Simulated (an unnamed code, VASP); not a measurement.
**Hf3Ta2F: VASP beside the unnamed code**

Contents of INCAR:

```
SYSTEM = Hf3Ta2F
  PREC = Accurate
  ENCUT = 600
  EDIFF = 1E-6
  ISMEAR = 0
  SIGMA = 0.1
  LREAL = .FALSE.
  LASPH = .TRUE.
  NELM = 200
  ALGO = Normal
  ISIF = 2
  LWAVE = .FALSE.
  LCHARG = .FALSE.
  ISPIN = 2
  MAGMOM = 0 0 0 1 1 0
  LORBIT = 11
  LMAXMIX = 4
  GGA = PE
  NBANDS = 42
  GGA_COMPAT = .FALSE.
```

KPOINTS

```
Automatic mesh
0
G
  3 3 4
  0 0 0
```

The input POSCAR:

```
Hf3Ta2F
1.0
    5.9452039972      0.0000000000      0.0000000000
   -2.9726019986      5.1486976922      0.0000000000
    0.0000000000      0.0000000000      4.5804543455
Hf Ta F
3 2 1
Direct
    0.0000000000      0.5000000000      0.5000000000
    0.5000000000      0.0000000000      0.5000000000
    0.5000000000      0.5000000000      0.5000000000
    0.3333333333      0.6666666667      0.0000000000
    0.6666666667      0.3333333333      0.0000000000
    0.0000000000      0.0000000000      0.0000000000
```

Input for the unnamed code:

```yaml
crystal:
  lattice:
    - [5.9452039972, 0.0, 0.0]
    - [-2.9726019986, 5.1486976922, 0.0]
    - [0.0, 0.0, 4.5804543455]
  atoms:
    - { symbol: Hf, position: [0.0, 0.5, 0.5] }
    - { symbol: Hf, position: [0.5, 0.0, 0.5] }
    - { symbol: Hf, position: [0.5, 0.5, 0.5] }
    - { symbol: Ta, position: [0.3333333333, 0.6666666667, 0.0], spin: 1.0 }
    - { symbol: Ta, position: [0.6666666667, 0.3333333333, 0.0], spin: 1.0 }
    - { symbol: F, position: [0.0, 0.0, 0.0] }
basis:
  ecutwfc: 420
kpoints:
  mp_grid: { grid: [3, 3, 4] }
hamiltonian:
  xc: pbe
scf:
  occupations: { method: gaussian, width: 0.1 }
  lower_state_search: "off"
output:
  forces: true
  stress: true
  eigenvalues: true
  populations: true
magnetization:
  spin_polarized: true
```

Change from the starting cell: species swapped into the TbGa2Co3 type (P6/mmm, No. 191).

Alike in both runs: task single point; functional PBE; k mesh 3 × 3 × 4; occupations gaussian, width 0.1 eV; collinear spin.

|  | VASP | unnamed code |
| --- | --- | --- |
| version | VASP 6.6.1 | unnamed code |
| potentials or method | VASP PAW PBE potentials, release 64 (Hf_pv, Ta_pv, F) | scalar-relativistic, plane waves, PAW |
| plane-wave cutoff (eV) | 600 | 420 |
| valence electrons in the cell | 59 | 111 |

```tsv
	VASP	unnamed code	unnamed code less VASP
gap on the k mesh at the Fermi level (eV)	none	none	-
pressure (GPa)	0.0	0.2	+0.26
traceless stress, the component that is largest in VASP (GPa)	0.12	0.21	+0.092
net moment per atom (μB)	0.00	0.00	0.000
```

A gap of «none» marks a metal or a gap that the smearing closes. VASP's potentials hold 59 valence electrons a cell and the unnamed code's 111, so a difference there can come from the potentials and not from the codes. The unnamed code's warnings: seeded moment not kept.

The k mesh is coarse, so the values compare programs but aren't converged. Spin-orbit coupling is off throughout.

Time and hardware:

- unnamed code: 36 s of wall time on 1 thread of an Arm Neoverse V1, started by `dft run input.yaml --threads 1 --pin off --max-ram 2560MiB --backend cpu --events-out ev --progress --plain --runs-dir out`.

Each run was timed once on a host shared with other jobs, which can slow it. A time includes anything else that the run computed. The unnamed code was a development build. These times show the scale of the cost.
